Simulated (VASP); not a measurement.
# In3GaP4 (Pm-3m) in VASP: single point with PBE+D3(BJ)

Aim: the single point of In3GaP4 with PBE+D3(BJ).

Everything below comes from runs of VASP 6.6.1. Logs are shortened: lines on timing, memory, paths and dates and some standing lists are left out, and cuts for length are marked.

**1. The cell of the first run**

It takes space group Pm-3m (No. 221, cubic). The conventional cell has a = 5.390 Å, b = 5.390 Å, c = 5.390 Å, α = 90.00°, β = 90.00°, γ = 90.00°. Within 3.6 Å of In (site symmetry 4/mmm) lie 6 P at 2.70 Å. Ga (site symmetry m-3m) has 6 P at 2.70 Å within 3.6 Å. P (site symmetry 4/mmm) has 4 In at 2.70 Å and 2 Ga at 2.70 Å within 3.6 Å. Within 3.6 Å of P (site symmetry m-3m) lie 6 In at 2.70 Å.

**2. Single point, PBE+D3(BJ)**

Input file INCAR:

```
PREC = Accurate
ENCUT = 500
EDIFF = 1E-6
ISMEAR = 0
SIGMA = 0.1
LREAL = F
LASPH = T
NELM = 120
ALGO = Normal
ISIF = 2
LWAVE = F
LCHARG = T
GGA = PE
IVDW = 12
LELF = T
LVHAR = T
NBANDS = 46
GGA_COMPAT = F
```

Input file KPOINTS:

```
regular mesh
0
Gamma
  8 8 8
```

Input file POSCAR:

```
In3GaP4
1.0
    5.3903475222      0.0000000000      0.0000000000
    0.0000000000      5.3903475222      0.0000000000
    0.0000000000      0.0000000000      5.3903475222
In Ga P
3 1 4
Direct
    0.5000000000      0.0000000000      0.5000000000
    0.5000000000      0.5000000000      0.0000000000
    0.0000000000      0.5000000000      0.5000000000
    0.0000000000      0.0000000000      0.0000000000
    0.0000000000      0.5000000000      0.0000000000
    0.5000000000      0.5000000000      0.5000000000
    0.0000000000      0.0000000000      0.5000000000
    0.5000000000      0.0000000000      0.0000000000
```

Potentials or basis: VASP PAW PBE potentials, release 64 (In_d, Ga_d, P).

Command:

```sh
$ cat potpaw_PBE.64/In_d/POTCAR potpaw_PBE.64/Ga_d/POTCAR potpaw_PBE.64/P/POTCAR > POTCAR
$ mpirun -np 1 vasp_std > vasp.out
```

OUTCAR:

```text
PREC = Accurate
   ENCUT = 500
   EDIFF = 1E-6
   ISMEAR = 0
   LREAL = F
   LASPH = T
   NELM = 120
   ISIF = 2
   GGA = PE
   IVDW = 12
 IVDW          = 12

 ion  position               nearest neighbor table
   1  0.500  0.000  0.500-   6 2.70   7 2.70   8 2.70   8 2.70   6 2.70   7 2.70   3 3.81   2 3.81
                             3 3.81   2 3.81   2 3.81   3 3.81   2 3.81   3 3.81
   2  0.500  0.500  0.000-   5 2.70   6 2.70   8 2.70   6 2.70   8 2.70   5 2.70   3 3.81   3 3.81
                             1 3.81   1 3.81   1 3.81   3 3.81   1 3.81   3 3.81
   3  0.000  0.500  0.500-   5 2.70   6 2.70   7 2.70   5 2.70   7 2.70   6 2.70   2 3.81   1 3.81
                             1 3.81   1 3.81   2 3.81   2 3.81   2 3.81   1 3.81
   4  0.000  0.000  0.000-   5 2.70   7 2.70   8 2.70   7 2.70   5 2.70   8 2.70
   5  0.000  0.500  0.000-   2 2.70   3 2.70   4 2.70   3 2.70   4 2.70   2 2.70
   6  0.500  0.500  0.500-   1 2.70   2 2.70   3 2.70   2 2.70   1 2.70   3 2.70
   7  0.000  0.000  0.500-   1 2.70   3 2.70   4 2.70   4 2.70   3 2.70   1 2.70
   8  0.500  0.000  0.000-   1 2.70   2 2.70   4 2.70   1 2.70   2 2.70   4 2.70

  LATTYP: Found a simple cubic cell.
 ALAT       =     5.3903475222

  Lattice vectors:

 A1 = (   5.3903475222,   0.0000000000,   0.0000000000)
 A2 = (   0.0000000000,   5.3903475222,   0.0000000000)
 A3 = (   0.0000000000,   0.0000000000,   5.3903475222)

Analysis of symmetry for initial positions (statically):
=====================================================================
 Subroutine PRICEL returns:
 Original cell was already a primitive cell.

 Routine SETGRP: Setting up the symmetry group for a
 simple cubic supercell.

 Subroutine GETGRP returns: Found 48 space group operations
 (whereof 48 operations were pure point group operations)
 out of a pool of 48 trial point group operations.

The static configuration has the point symmetry O_h .

Analysis of symmetry for dynamics (positions and initial velocities):
=====================================================================
 Subroutine PRICEL returns:
 Original cell was already a primitive cell.

 Routine SETGRP: Setting up the symmetry group for a
 simple cubic supercell.

 Subroutine GETGRP returns: Found 48 space group operations
 (whereof 48 operations were pure point group operations)
 out of a pool of 48 trial point group operations.

The dynamic configuration has the point symmetry O_h .

 Subroutine INISYM returns: Found 48 space group operations
 (whereof 48 operations are pure point group operations),
 and found     1 'primitive' translations

----------------------------------------------------------------------------------------

                                     Primitive cell

  volume of cell :     156.6211

  direct lattice vectors                    reciprocal lattice vectors
     5.390347522  0.000000000  0.000000000     0.185516796  0.000000000  0.000000000
     0.000000000  5.390347522  0.000000000     0.000000000  0.185516796  0.000000000
     0.000000000  0.000000000  5.390347522     0.000000000  0.000000000  0.185516796

  length of vectors
     5.390347522  5.390347522  5.390347522     0.185516796  0.185516796  0.185516796

  position of ions in fractional coordinates (direct lattice)
     0.500000000  0.000000000  0.500000000
     0.500000000  0.500000000  0.000000000
     0.000000000  0.500000000  0.500000000
     0.000000000  0.000000000  0.000000000
     0.000000000  0.500000000  0.000000000
     0.500000000  0.500000000  0.500000000
     0.000000000  0.000000000  0.500000000
     0.500000000  0.000000000  0.000000000

  ion indices of the primitive-cell ions
   primitive index   ion index
                 1           1
                 2           2
                 3           3
                 4           4
                 5           5
                 6           6
                 7           7
                 8           8

----------------------------------------------------------------------------------------

 KPOINTS: regular mesh

Automatic generation of k-mesh.
 Grid dimensions read from file:
 generate k-points for:    8    8    8

 Generating k-lattice:

  Cartesian coordinates                     Fractional coordinates (reciprocal lattice)
     0.023189599  0.000000000  0.000000000     0.125000000  0.000000000  0.000000000
     0.000000000  0.023189599  0.000000000     0.000000000  0.125000000  0.000000000
     0.000000000  0.000000000  0.023189599     0.000000000  0.000000000  0.125000000

  Length of vectors
     0.023189599  0.023189599  0.023189599

  Shift w.r.t. Gamma in fractional coordinates (k-lattice)
     0.000000000  0.000000000  0.000000000

 Subroutine IBZKPT returns following result:
 ===========================================

 Found     35 irreducible k-points:

 Following reciprocal coordinates:
            Coordinates               Weight
  0.000000  0.000000  0.000000      1.000000
  0.125000  0.000000  0.000000      6.000000
  0.250000  0.000000  0.000000      6.000000
  0.375000  0.000000  0.000000      6.000000
  0.500000  0.000000  0.000000      3.000000
  0.125000  0.125000  0.000000     12.000000
[... 16 lines left out ...]
  0.375000  0.375000  0.125000     24.000000
  0.500000  0.375000  0.125000     24.000000
 [... further k-points ...]
   k-points           NKPTS =     35   k-points in BZ     NKDIM =     35   number of bands    NBANDS=     46
   number of dos      NEDOS =    301   number of ions     NIONS =      8
   total plane-waves  NPLWV =  64000
   dimension x,y,z NGX =    40 NGY =   40 NGZ =   40
   dimension x,y,z NGXF=    80 NGYF=   80 NGZF=   80
   ions per type =               3   1   4
   NGX,Y,Z   is equivalent  to a cutoff of  12.34, 12.34, 12.34 a.u.
   NGXF,Y,Z  is equivalent  to a cutoff of  24.67, 24.67, 24.67 a.u.
 SYSTEM =  unknown system
   PREC   = accura    normal or accurate (medium, high low for compatibility)
   ISTART =      0    job   : 0-new  1-cont  2-samecut
   ICHARG =      2    charge: 1-file 2-atom 10-const
   ISPIN  =      1    spin polarized calculation?
   LNONCOLLINEAR =      F non collinear calculations
   LSORBIT =      F    spin-orbit coupling
   LASPH  =      T    aspherical Exc in radial PAW
   ENCUT  =  500.0 eV  36.75 Ry    6.06 a.u.   9.83  9.83  9.83*2*pi/ulx,y,z
   NELM   =    120;   NELMIN=  2; NELMDL= -5     # of ELM steps
   EDIFF  = 0.1E-05   stopping-criterion for ELM
   LREAL  =      F    real-space projection
   EDIFFG = 0.1E-04   stopping-criterion for IOM
   NSW    =      0    number of steps for IOM
   IBRION =     -1    ionic relax: 0-MD 1-quasi-New 2-CG
   NFREE  =      0    steps in history (QN), initial steepest desc. (CG)
   ISIF   =      2    stress and relaxation
   ISYM   =      2    0-nonsym 1-usesym 2-fastsym
   POTIM  = 0.5000    time-step for ionic-motion
   TEBEG  =    0.0;   TEEND  =   0.0 temperature during run
   PSTRESS=    0.0 pullay stress
   NELECT =      72.0000    total number of electrons
   NUPDOWN=      -1.0000    fix difference up-down
   EMIN   =  10.00;   EMAX   =-10.00  energy-range for DOS
   EFERMI =   0.00;   METHOD = LEGACY
   ISMEAR =     0;   SIGMA  =   0.10  broadening in eV -4-tet -1-fermi 0-gaus
   EFERMI_NEDOS =   21; number of points for ismear=-14 and -15
   IALGO  =     38    algorithm
   IMIX   =      4    mixing-type and parameters
     AMIX     =   0.40;   BMIX     =  1.00
     AMIX_MAG =   1.60;   BMIX_MAG =  1.00
  volume/ion in A,a.u.               =      19.58       132.12
  Fermi-wavevector in a.u.,A,eV,Ry     =   1.263482  2.387634 21.720144  1.596386
  Thomas-Fermi vector in A             =   2.396836
   LORBIT       =      0    0 simple, 1 ext, 2 COOP (PROOUT), +10 PAW based schemes
   GGA     = PE    functional components
   LHFCALC =     F    Hartree Fock is set to
   AEXX    =    0.0000 exact exchange contribution
   IVDW    =    12    specifies the selected vdW correction
   LEPSILON=     F    determine dielectric tensor
   LRPA    =     F    only Hartree local field effects (RPA)
 non-spin polarized calculation
 Gauss-broadening in eV      SIGMA  =   0.10
  energy-cutoff  :      500.00
  volume of cell :      156.62
 maximum number of plane-waves:      4012
 NGX is ok and might be reduce to    40

 number of electron      71.9999989 magnetization

 Free energy of the ion-electron system (eV)
  ---------------------------------------------------
  ext. energy  EPLUGINS =         0.00000000
  ---------------------------------------------------
  free energy    TOTEN  =       -31.71476607 eV

  energy without entropy =      -31.68233654  energy(sigma->0) =      -31.69855131

 E-fermi :   7.2953     XC(G=0): -10.6711

 val. band max:        7.2876534142   @ k =   0.2500   0.1250   0.1250
 cond. band min:       7.3015451711   @ k =   0.5000   0.5000   0.3750
 fundamental gap:      0.0138917569
 Fermi energy:         7.2952511964

 k-point     1 :       0.0000    0.0000    0.0000
  band No.  band energies     occupation
      1      -7.4444      2.00000
      2      -7.4098      2.00000
      3      -7.4098      2.00000
      4      -7.2390      2.00000
      5      -7.2390      2.00000
      6      -7.2390      2.00000
[... 38 lines left out ...]
     45      14.4194      0.00000
     46      14.4194      0.00000

 k-point     2 :       0.1250    0.0000    0.0000
  band No.  band energies     occupation
      1      -7.4286      2.00000
      2      -7.4003      2.00000
      3      -7.3988      2.00000
      4      -7.2388      2.00000
      5      -7.2379      2.00000
      6      -7.2379      2.00000
[... 38 lines left out ...]
     45      14.4053      0.00000
     46      14.4069      0.00000

 k-point     3 :       0.2500    0.0000    0.0000
  band No.  band energies     occupation
      1      -7.3899      2.00000
      2      -7.3776      2.00000
      3      -7.3654      2.00000
      4      -7.2382      2.00000
      5      -7.2352      2.00000
      6      -7.2352      2.00000
[... 1018 lines left out ...]
     45      12.6907      0.00000
     46      12.9996      0.00000

 k-point    24 :       0.5000    0.3750    0.1250
  band No.  band energies     occupation
      1      -7.2994      2.00000
      2      -7.2798      2.00000
      3      -7.2421      2.00000
      4      -7.2334      2.00000
      5      -7.2331      2.00000
      6      -7.1894      2.00000
[... 38 lines left out ...]
     45      12.4176      0.00000
     46      12.5713      0.00000

 [... further k-points ...]

------------------------ aborting loop because EDIFF is reached ----------------------------------------

 Edisp (eV)   -3.09483

 E8    (eV) :    -1.3583

  FORCE on cell =-STRESS in cart. coord.  units (eV):
  Direction    XX          YY          ZZ          XY          YZ          ZX
  --------------------------------------------------------------------------------------
  -------------------------------------------------------------------------------------
  Total      -0.02057    -0.02057    -0.02057     0.00000     0.00000     0.00000
  in kB      -0.21047    -0.21047    -0.21047     0.00000     0.00000     0.00000
  external pressure =       -0.21 kB  Pullay stress =        0.00 kB

 VOLUME and BASIS-vectors are now :
 -----------------------------------------------------------------------------
  energy-cutoff  :      500.00
  volume of cell :      156.62
      direct lattice vectors                 reciprocal lattice vectors
     5.390347522  0.000000000  0.000000000     0.185516796  0.000000000  0.000000000
     0.000000000  5.390347522  0.000000000     0.000000000  0.185516796  0.000000000
     0.000000000  0.000000000  5.390347522     0.000000000  0.000000000  0.185516796

 POSITION                                       TOTAL-FORCE (eV/Angst)
 -----------------------------------------------------------------------------------
      2.69517      0.00000      2.69517         0.000000      0.000000      0.000000
      2.69517      2.69517      0.00000         0.000000      0.000000      0.000000
      0.00000      2.69517      2.69517         0.000000      0.000000      0.000000
      0.00000      0.00000      0.00000         0.000000      0.000000      0.000000
      0.00000      2.69517      0.00000         0.000000      0.000000      0.000000
      2.69517      2.69517      2.69517         0.000000      0.000000      0.000000
      0.00000      0.00000      2.69517         0.000000      0.000000      0.000000
      2.69517      0.00000      0.00000         0.000000      0.000000      0.000000
 -----------------------------------------------------------------------------------
    total drift:                               -0.000000      0.000000     -0.000000

  FREE ENERGIE OF THE ION-ELECTRON SYSTEM (eV)
  ---------------------------------------------------
  free  energy   TOTEN  =       -34.8095956192 eV

  energy  without entropy=      -34.7771660878  energy(sigma->0) =      -34.79338085
```

It took 3.5 min on 1 thread of Intel Xeon 8481C, shared host; peak memory 0.37 GiB.

Results:

| Item | Value |
| --- | --- |
| Free energy | -34.8096 eV |
| Pressure | 0.0 GPa |
| Band gap on the k mesh | zero (bands 36 and 37 overlap by 1.34 eV) |
| Dispersion energy per atom | -0.387 eV |

Caveat: spin-orbit coupling is left out, which moves the levels of the heavy elements.
